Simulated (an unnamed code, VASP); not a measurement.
Al2O3 in VASP and in the unnamed code

Contents of INCAR:

```
SYSTEM = Al2O3
PREC     = Accurate       ! precision mode
ENCUT    = 520            ! plane-wave cutoff, eV
EDIFF    = 1E-8           ! SCF threshold, eV
ISMEAR   = -1             ! smearing method
SIGMA    = 0.02           ! smearing width, eV
LREAL    = .False.        ! projectors in reciprocal space
LASPH    = .True.         ! aspherical terms in the spheres
NELM     = 60             ! most SCF steps
ALGO     = Normal         ! electronic algorithm
ISIF     = 2              ! what is computed and relaxed
LWAVE    = .False.        ! write WAVECAR
LCHARG   = .False.        ! write CHGCAR
GGA      = PE             ! functional
LEFG     = .True.       
NBANDS   = 35             ! bands
```

KPOINTS

```
regular mesh
0
Gamma
  8 8 8
  0 0 0
```

POSCAR

```
Al2O3
1.0
    2.3802500000      1.3742379782      4.3318666667
   -2.3802500000      1.3742379782      4.3318666667
    0.0000000000     -2.7484759565      4.3318666667
Al O
4 6
Direct
    0.3521600000      0.3521600000      0.3521600000
    0.1478400000      0.1478400000      0.1478400000
    0.6478400000      0.6478400000      0.6478400000
    0.8521600000      0.8521600000      0.8521600000
    0.5566800000      0.9433200000      0.2500000000
    0.2500000000      0.5566800000      0.9433200000
    0.9433200000      0.2500000000      0.5566800000
    0.4433200000      0.0566800000      0.7500000000
    0.7500000000      0.4433200000      0.0566800000
    0.0566800000      0.7500000000      0.4433200000
```

Input for the unnamed code:

```yaml
crystal:
  lattice:
    - [2.38025, 1.3742379782, 4.3318666667]
    - [-2.38025, 1.3742379782, 4.3318666667]
    - [0.0, -2.7484759565, 4.3318666667]
  atoms:
    - { symbol: Al, position: [0.35216, 0.35216, 0.35216] }
    - { symbol: Al, position: [0.14784, 0.14784, 0.14784] }
    - { symbol: Al, position: [0.64784, 0.64784, 0.64784] }
    - { symbol: Al, position: [0.85216, 0.85216, 0.85216] }
    - { symbol: O, position: [0.55668, 0.94332, 0.25] }
    - { symbol: O, position: [0.25, 0.55668, 0.94332] }
    - { symbol: O, position: [0.94332, 0.25, 0.55668] }
    - { symbol: O, position: [0.44332, 0.05668, 0.75] }
    - { symbol: O, position: [0.75, 0.44332, 0.05668] }
    - { symbol: O, position: [0.05668, 0.75, 0.44332] }
kpoints:
  mp_grid: { grid: [8, 8, 8] }
scf:
  occupations: { method: fermi_dirac, width: 0.02 }
hamiltonian:
  xc: pbe
  pseudopotentials: { kind: paw }
output:
  forces: true
  stress: true
  populations: true
  efg:
    quadrupole_moments_barn: { Al: 0.1466, O: -0.02558 }
    contact_densities: true
  write_density: true
  write_potential: true
  elf: true
  volumetric_format: npy
```

Alike in both runs: task electric field gradients; functional PBE; k mesh 8 × 8 × 8; occupations fermi-dirac, width 0.02 eV; no spin polarisation.

```csv
,VASP,unnamed code
version,VASP 6.6.1,unnamed code
potentials or method,"VASP PAW PBE potentials, release 64 (Al, O)","plane-wave PAW, scalar-relativistic"
plane-wave cutoff (eV),520,420
valence electrons in the cell,48,48
```

The unnamed code gave:

| Item | Value |
| --- | --- |
| gap on the k mesh at the Fermi level (eV) | 6.22 |
| pressure (GPa) | 7.3 |
| traceless stress, the component that is largest in VASP (GPa) | -0.39 |
| rms of the force components (eV/Å) | 0.015 |
| size of Vzz on the site where it differs most (V/Å²) | 38.8 |

Task: Which values does VASP return?

Result: gap on the k mesh at the Fermi level (eV): 6.22; pressure (GPa): 7.2; traceless stress, the component that is largest in VASP (GPa): -0.42; rms of the force components (eV/Å): 0.015; size of Vzz on the site where it differs most (V/Å²): 37.8.

Atom by atom the forces differ by 0.001 eV/Å (rms over components). With one functional, cell and mesh, what is left measures potentials, basis and numerics.

Cost of the runs:

|  | VASP | unnamed code |
| --- | --- | --- |
| wall time | not given | 2.1 s |
| run on | 1 core | 4 threads |
| processor | Intel Xeon Platinum 8259CL (Skylake/Cascade Lake) | Intel Xeon 6975P-C (Granite Rapids) |
| launch command | `mpirun -np 1 vasp_std > vasp.out` | `dft run input.yaml --threads 4 --pin off --max-ram 8192MiB --backend cpu --events-out ev --progress --plain --runs-dir out` |

Each run was timed once on a shared host, so it is rough. A time includes anything else that the run computed. The unnamed code was a development build. These times show the scale of the cost.
